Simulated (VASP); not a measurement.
Runs of VASP 6.6.1 on TiB. The structure is that of space group F-43m (No. 216), or close to it. The cells are those of the table. 

```tsv
task	cell	k mesh	smearing	gap on the mesh (eV)	pressure (GPa)	relaxed volume (Å³/atom)
single point	a = 3.435 Å, angles 60.0°, 2 atoms	16 × 16 × 16	gaussian 0.1 eV	none	0.1	-
relaxation of cell and atoms	relaxed to 5 GPa from a = 3.439 Å, angles 60.0°, 2 atoms	16 × 16 × 16	fermi-dirac 0.15 eV	none	5.0	-
relaxation of cell and atoms	relaxed from a = 2.971 Å, angles 60.0°, 2 atoms	8 × 8 × 8	gaussian 0.1 eV	none	-0.1	(a)
single point	a = 3.435 Å, angles 60.0°, 2 atoms	8 × 8 × 8	gaussian 0.1 eV	none	0.2	-
relaxation of cell and atoms	relaxed from a = 3.435 Å, angles 60.0°, 2 atoms	16 × 16 × 16	gaussian 0.1 eV	none	0.0	14.35
```

Alike in all rows: level LDA; potentials or basis VASP PAW LDA potentials, release 64 (Ti_sv, B); no spin polarisation; cutoff (eV) 500.

Task: Fill in the values left out.

Result: (a) 14.30.

Caveats: an odd number of electrons without spin polarisation forces a metal; a magnetic or distorted state may lie lower; the cell is relaxed towards a set pressure, so the run minimises the enthalpy, not the energy (at least some runs); the volume moved by over 15 % at a fixed basis, so the end points are rough (at least some runs).

A gap of «none» marks levels without a gap at the run's occupations.

Wall-clock times with 2 atoms in the input: LDA single point (2 runs), 16 to 62 s each; LDA cell relaxation (3 runs), 14 s to 2.6 min each. They ran on one MPI rank of Intel Xeon 8481C. Launch command: `mpirun -np 1 vasp_std > vasp.out`. The times give a sense of scale, and aren't a controlled comparison. The hosts were shared with other jobs, which can slow a run.
